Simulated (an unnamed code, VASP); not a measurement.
**One calculation of MoS2, two programs**

```
CELL_PARAMETERS angstrom
3.18452 0.00000 0.00000
-1.59226 2.75787 0.00000
0.00000 0.00000 18.94929
ATOMIC_POSITIONS crystal
Mo 0.66667 0.33333 0.00000
S 0.00000 0.00000 0.91752
S 0.00000 0.00000 0.08248
```

Alike in both runs: functional PBE; k mesh 12 × 12 × 2; occupations gaussian, width 0.02 eV; no spin polarisation.

The unnamed code relaxed the structure, and its values are those at the end. VASP's run is a single point on that final structure, the one shown.

```csv
,VASP,unnamed code
version,VASP 6.6.1,unnamed code
potentials or method,"VASP PAW PBE potentials, release 64 (Mo_sv, S)","scalar-relativistic, plane waves, PAW"
plane-wave cutoff (eV),520,420
valence electrons in the cell,26,26
```

The unnamed code gave:

| Item | Value |
| --- | --- |
| gap on the k mesh at the Fermi level (eV) | 1.66 |
| least direct gap on the mesh (eV) | 1.68 |
| rms of the force components (eV/Å) | 0.002 |

Task: Which values does VASP return?

Result: gap on the k mesh at the Fermi level (eV): 1.67; least direct gap on the mesh (eV): 1.68; rms of the force components (eV/Å): 0.008.

Time and hardware:

|  | unnamed code | VASP |
| --- | --- | --- |
| wall time | 32 s | not given |
| run on | 1 thread | 1 core |
| processor | Intel Xeon at 2.7 GHz | Intel Xeon Platinum 8488C (Sapphire Rapids) |
| launch command | `dft run input.yaml --threads 1 --pin off --max-ram 2560MiB --backend cpu --events-out ev --progress --plain --runs-dir out` | `mpirun -np 1 vasp_std > vasp.out` |

Each time is that of a single run on a host shared with other jobs, which can slow it. The unnamed code's time covers its whole relaxation, of 3 steps. The unnamed code was a development build. These times show the scale of the cost.
